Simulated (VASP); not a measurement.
# Cd3RhN3 (P1) in VASP: single point with PBEsol

Aim: the single point of Cd3RhN3 with PBEsol.

All numbers are computed with VASP 6.6.1; they aren't measurements. Logs are shortened: lines on timing, memory, paths and dates and some standing lists are left out, and cuts for length are marked.

**1. The cell of the first run**

The typed cell holds 7 atoms: a = 5.728 Å, b = 3.070 Å, c = 5.783 Å, α = 90.11°, β = 77.40°, γ = 90.07°.

**2. Single point, PBEsol**

Input file INCAR:

```
ALGO     = Normal         # electronic algorithm
EDIFF    = 1E-6           # SCF threshold, eV
ENCUT    = 700            # plane-wave cutoff, eV
GGA      = PS             # functional
GGA_COMPAT= F            
ISIF     = 2              # what is computed and relaxed
ISMEAR   = -1             # smearing method
LASPH    = T              # aspherical terms in the spheres
LCHARG   = F              # write CHGCAR
LREAL    = F              # projectors in reciprocal space
LWAVE    = F              # write WAVECAR
NBANDS   = 55             # bands
NELM     = 120            # most SCF steps
PREC     = Accurate       # precision mode
SIGMA    = 0.05           # smearing width, eV
```

Input file KPOINTS:

```
k-points
0
Gamma
  4 6 4
```

Input file POSCAR:

```
Cd3RhN3
1.0
    5.6922223462     -0.0033570435      0.6436011256
   -0.0017908812      3.0704339625     -0.0027074682
    0.6190943913     -0.0053594244      5.7501152740
Cd Rh N
3 1 3
Direct
    0.8503616626     -0.0844578521      0.5551090971
    0.3128709614      0.4173736208      0.8716513270
   -0.2191014110      0.9177866172      0.0786554580
    0.2869100775      0.4153533667      0.3751960651
    1.1307639744     -0.0843249375      0.1892196758
    0.7022058623      0.4162526623      0.8252454377
    0.4639125869     -0.0841503469      0.4274681545
```

Potentials or basis: VASP PAW PBE potentials, release 64 (Cd_sv_GW, Rh_sv_GW, N).

The run is started by

```console
> cat potpaw_PBE.64/Cd_sv_GW/POTCAR potpaw_PBE.64/Rh_sv_GW/POTCAR potpaw_PBE.64/N/POTCAR > POTCAR
> mpirun -np 1 vasp_std > vasp.out
```

OUTCAR:

```text
EDIFF = 1E-6
   ENCUT = 700
   GGA = PS
   ISIF = 2
   ISMEAR = -1
   LASPH = T
   LREAL = F
   NELM = 120
   PREC = Accurate

 ion  position               nearest neighbor table
   1  0.850  0.916  0.555-   6 2.22
   2  0.313  0.417  0.872-   6 2.19
   3  0.781  0.918  0.079-
   4  0.287  0.415  0.375-   7 1.90   7 1.90   5 2.17   5 2.18
   5  0.131  0.916  0.189-   4 2.17   4 2.18
   6  0.702  0.416  0.825-   2 2.19   1 2.22
   7  0.464  0.916  0.427-   4 1.90   4 1.90

  LATTYP: Found a triclinic cell.
 ALAT       =     5.7833495704
 B/A-ratio  =     1.2446304456
 C/A-ratio  =     0.5309095778
 COS(alpha) =     0.0004926625
 COS(beta)  =     0.0018658549
 COS(gamma) =     0.6299000614

  Lattice vectors:

 A1 = (   0.6190943913,  -0.0053594244,   5.7501152740)
 A2 = (  -5.0731279549,  -0.0020023809,   5.1065141484)
 A3 = (   0.0017908812,  -3.0704339625,   0.0027074682)

Analysis of symmetry for initial positions (statically):
=====================================================================
 Subroutine PRICEL returns:
 Original cell was already a primitive cell.

 Routine SETGRP: Setting up the symmetry group for a
 triclinic supercell.

 Subroutine GETGRP returns: Found  1 space group operations
 (whereof  1 operations were pure point group operations)
 out of a pool of  2 trial point group operations.

The static configuration has the point symmetry C_1 .

Analysis of symmetry for dynamics (positions and initial velocities):
=====================================================================
 Subroutine PRICEL returns:
 Original cell was already a primitive cell.

 Routine SETGRP: Setting up the symmetry group for a
 triclinic supercell.

 Subroutine GETGRP returns: Found  1 space group operations
 (whereof  1 operations were pure point group operations)
 out of a pool of  2 trial point group operations.

The dynamic configuration has the point symmetry C_1 .

 Subroutine INISYM returns: Found  1 space group operations
 (whereof  1 operations are pure point group operations),
 and found     1 'primitive' translations

[... 103 lines left out ...]
   NELM   =    120;   NELMIN=  2; NELMDL= -5     # of ELM steps
   EDIFF  = 0.1E-05   stopping-criterion for ELM
   LREAL  =      F    real-space projection
   EDIFFG = 0.1E-04   stopping-criterion for IOM
   NSW    =      0    number of steps for IOM
   IBRION =     -1    ionic relax: 0-MD 1-quasi-New 2-CG
   NFREE  =      0    steps in history (QN), initial steepest desc. (CG)
   ISIF   =      2    stress and relaxation
   ISYM   =      2    0-nonsym 1-usesym 2-fastsym
   POTIM  = 0.5000    time-step for ionic-motion
   TEBEG  =    0.0;   TEEND  =   0.0 temperature during run
   PSTRESS=    0.0 pullay stress
   NELECT =      92.0000    total number of electrons
   NUPDOWN=      -1.0000    fix difference up-down
   EMIN   =  10.00;   EMAX   =-10.00  energy-range for DOS
   EFERMI =   0.00;   METHOD = LEGACY
   ISMEAR =    -1;   SIGMA  =   0.05  broadening in eV -4-tet -1-fermi 0-gaus
   EFERMI_NEDOS =   21; number of points for ismear=-14 and -15
   IALGO  =     38    algorithm
   IMIX   =      4    mixing-type and parameters
     AMIX     =   0.40;   BMIX     =  1.00
     AMIX_MAG =   1.60;   BMIX_MAG =  1.00
  volume/ion in A,a.u.               =      14.18        95.71
  Fermi-wavevector in a.u.,A,eV,Ry     =   1.596092  3.016177 34.660983  2.547510
  Thomas-Fermi vector in A             =   2.693909
   LORBIT       =      0    0 simple, 1 ext, 2 COOP (PROOUT), +10 PAW based schemes
   GGA     = PS    functional components
   LHFCALC =     F    Hartree Fock is set to
   AEXX    =    0.0000 exact exchange contribution
   IVDW    =     0    specifies the selected vdW correction
   LEPSILON=     F    determine dielectric tensor
   LRPA    =     F    only Hartree local field effects (RPA)
 non-spin polarized calculation
  energy-cutoff  :      700.00
  volume of cell :       99.27
 maximum number of plane-waves:      4208
 NGX is ok and might be reduce to    50

 number of electron      91.9999988 magnetization

 Free energy of the ion-electron system (eV)
  ---------------------------------------------------
  ext. energy  EPLUGINS =         0.00000000
  ---------------------------------------------------
  free energy    TOTEN  =       -32.65504949 eV

  energy without entropy =      -32.62791741  energy(sigma->0) =      -32.64148345

 E-fermi :   6.3313     XC(G=0): -12.0358

 val. band max:        6.3298083234   @ k =   0.5000  -0.0000   0.5000
 cond. band min:       6.3543377992   @ k =  -0.2500   0.0000   0.2500
 fundamental gap:      0.0245294758
 Fermi energy:         6.3312536563

 k-point     1 :       0.0000    0.0000    0.0000
  band No.  band energies     occupation
      1     -95.7154      2.00000
      2     -95.7010      2.00000
      3     -95.6371      2.00000
      4     -72.7013      2.00000
      5     -56.8566      2.00000
      6     -56.8393      2.00000
[... 1381 lines left out ...]
     54      12.2461      0.00000
     55      13.7281      0.00000

 [... further k-points ...]

------------------------ aborting loop because EDIFF is reached ----------------------------------------

  FORCE on cell =-STRESS in cart. coord.  units (eV):
  Direction    XX          YY          ZZ          XY          YZ          ZX
  --------------------------------------------------------------------------------------
  -------------------------------------------------------------------------------------
  Total       -0.0574818      0.0046333     -0.0619617      0.0117065     -0.0007524      0.0021517
  in kB       -0.9276894      0.0747767     -0.9999893      0.1889289     -0.0121436      0.0347257
  external PRESSURE =      -0.6176340 kB  Pullay stress =       0.0000000 kB

 VOLUME and BASIS-vectors are now :
 -----------------------------------------------------------------------------
  energy-cutoff  :      700.00
  volume of cell :       99.27
      direct lattice vectors                 reciprocal lattice vectors
     5.692222346 -0.003357043  0.643601126     0.177843326  0.000086846 -0.019147675
    -0.001790881  3.070433963 -0.002707468     0.000159699  0.325687207  0.000286364
     0.619094391 -0.005359424  5.750115274    -0.019905641  0.000143631  0.176052860

 POSITION                                       TOTAL-FORCE (eV/Angst)
 -----------------------------------------------------------------------------------
      5.18247      2.80528      3.73676        -0.002195     -0.000962     -0.004367
      2.31982      1.27580      5.21233        -0.002655     -0.000633     -0.003893
      4.49210      2.81496      0.95238        -0.000561     -0.000186      0.005531
      1.86469      1.27234      2.34095        -0.024632      0.001357     -0.015819
      0.85984      2.81007      1.16972         0.007466      0.000136      0.005456
      4.50727      1.27130      5.19607        -0.001726     -0.000054      0.000710
      2.90370      2.80821      2.75409         0.024303      0.000343      0.012382
 -----------------------------------------------------------------------------------
    total drift:                                0.001340     -0.000433     -0.000524

  FREE ENERGIE OF THE ION-ELECTRON SYSTEM (eV)
  ---------------------------------------------------
  free  energy   TOTEN  =       -32.6550494863 eV

  energy  without entropy=      -32.6279174136  energy(sigma->0) =      -32.64148345
```

stdout:

```text
POSCAR found type information on POSCAR CdRhN
 POSCAR found :  3 types and       7 ions
 scaLAPACK will be used
 -----------------------------------------------------------------------------
|                                                                             |
|                                                                             |
|     You enforced a specific xc type in the INCAR file but a different       |
|     I HOPE YOU KNOW WHAT YOU ARE DOING!                                     |
|                                                                             |
 -----------------------------------------------------------------------------

 LDA part: xc-table for (Slater+PW92), standard interpolation
 POSCAR, INCAR and KPOINTS ok, starting setup
 FFT: planning ... GRIDC
 FFT: planning ... GRID_SOFT
 FFT: planning ... GRID
 WAVECAR not read
 entering main loop
```

Run time: 5.3 min. Hardware: 1 thread of Intel Xeon Platinum 8559C (Emerald Rapids), shared host; peak memory 0.58 GiB.

What came out:

```yaml
Free_energy: -32.6550 eV
Pressure: -0.1 GPa
Largest_force: 0.029 eV/Å
Band_gap_on_the_k_mesh: zero (bands 46 and 47 overlap by 0.21 eV)
```

Forces in eV/Å, atoms in the order of the input:
```
Cd  -0.002 -0.001 -0.004
Cd  -0.003 -0.001 -0.004
Cd  -0.001  0.000  0.006
Rh  -0.025  0.001 -0.016
N    0.007  0.000  0.005
N   -0.002  0.000  0.001
N    0.024  0.000  0.012
```

Levels at points of the mesh, in eV from the Fermi level:
```
           k point  band 44  band 45  band 46  band 47  band 48  band 49
(0.00, 0.00, 0.00)    -1.03    -0.89     0.04     0.16     0.64     2.63
(0.50, 0.00, 0.00)    -0.63    -0.08    -0.04     0.14     1.39     1.96
(0.00, 0.50, 0.00)    -2.03    -1.29    -1.12     0.39     2.32     2.98
(0.50, 0.50, 0.00)    -1.52    -1.26    -0.70    -0.07     1.45     2.19
(0.00, 0.00, 0.50)    -0.50    -0.44    -0.07    -0.03     0.86     2.23
(0.50, 0.00, 0.50)    -0.45    -0.37     0.00     0.06     1.55     2.46
(0.00, 0.50, 0.50)    -1.73    -1.48    -0.57    -0.06     1.51     2.72
(0.50, 0.50, 0.50)    -1.55    -1.22    -0.78     0.05     1.84     2.60
```

Caveat: the PAW data sets were made with another functional, which shifts forces and pressure a little.

The gap in the log of VASP goes by the Fermi energy; the results here count the filled bands.